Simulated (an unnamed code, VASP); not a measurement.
## One calculation of MgO, two programs

```
Mg O
1.0
     3.37500    0.00000    0.00000
    -1.68750    2.92284    0.00000
     0.00000    0.00000   28.00000
Mg O
1 1
Cartesian
  0.0000 1.9486 14.1430
  1.6875 0.9743 13.8570
```

Alike in both runs: task single point; functional LDA; k mesh 9 × 9 × 1; occupations gaussian, width 0.02 eV; no spin polarisation.

```csv
,VASP,unnamed code
version,VASP 6.6.1,unnamed code
potentials or method,"VASP PAW LDA potentials, release 64 (Mg, O), cutoff 520 eV","scalar-relativistic, plane waves, PAW"
valence electrons in the cell,8,16
```

```csv
,VASP,unnamed code,unnamed code less VASP
gap on the k mesh at the Fermi level (eV),2.61,2.62,+0.013
least direct gap on the mesh (eV),2.90,2.91,+0.010
rms of the force components (eV/Å),0.929,0.913,-0.0163
```

LDA's correlation is that of Perdew and Zunger in VASP and of Perdew and Wang (1992) in the unnamed code. Atom by atom the forces differ by 0.016 eV/Å (rms over components). VASP's potentials hold 8 valence electrons a cell and the unnamed code's 16, so a difference there can come from the potentials and not from the codes.

How long it took:

- unnamed code: 1.5 s of wall time on 4 threads of an Intel Xeon 6975P-C (Granite Rapids), started by `dft run input.yaml --threads 4 --pin off --max-ram 12288MiB --backend cpu --events-out ev --progress --plain --runs-dir out`.

Each time is that of a single run on a shared host, so it is rough. A run may also have computed things that aren't shown. The unnamed code was a development build. These times show the scale of the cost.
